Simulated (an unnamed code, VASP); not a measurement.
Nb in VASP and in the unnamed code

```xyz
1
Lattice="0.0000 2.2800 2.2800 2.2800 0.0000 2.2800 2.2800 2.2800 0.0000" Properties=species:S:1:pos:R:3 pbc="T T T"
Nb    0.0000    0.0000    0.0000
```

Alike in both runs: task relaxation of cell and atoms; functional PBE; k mesh 8 × 8 × 8; occupations gaussian, width 0.1 eV; no spin polarisation.

|  | VASP | unnamed code |
| --- | --- | --- |
| version | VASP 6.6.1 | unnamed code |
| potentials or method | VASP PAW PBE potentials, release 64 (Nb_sv), cutoff 500 eV | scalar-relativistic, plane waves, PAW |
| valence electrons in the cell | 13 | 13 |

|  | VASP | unnamed code | unnamed code less VASP |
| --- | --- | --- | --- |
| gap on the k mesh at the Fermi level, each at its own relaxed structure (eV) | none | none | - |
| relaxed volume (Å³/atom) | 18.68 | 18.71 | +0.036 |
| relaxed cell length with the largest relative difference (Å) | 2.978 | 2.980 | +0.0019 |

A gap of «none» marks a metal or a gap that the smearing closes.

Noted on VASP's run: the volume moved by over 15 %.

Cost of the runs:

- unnamed code: 1.7 s of wall time on 2 threads of an Arm Neoverse V2, started by `dft run input.yaml --threads 2 --pin off --max-ram 5120MiB --backend cpu --events-out ev --progress --plain --runs-dir out`.

Each time is that of a single run on a host shared with other jobs, which can slow it. The unnamed code's time covers its whole relaxation, of 6 steps. The unnamed code was a development build.
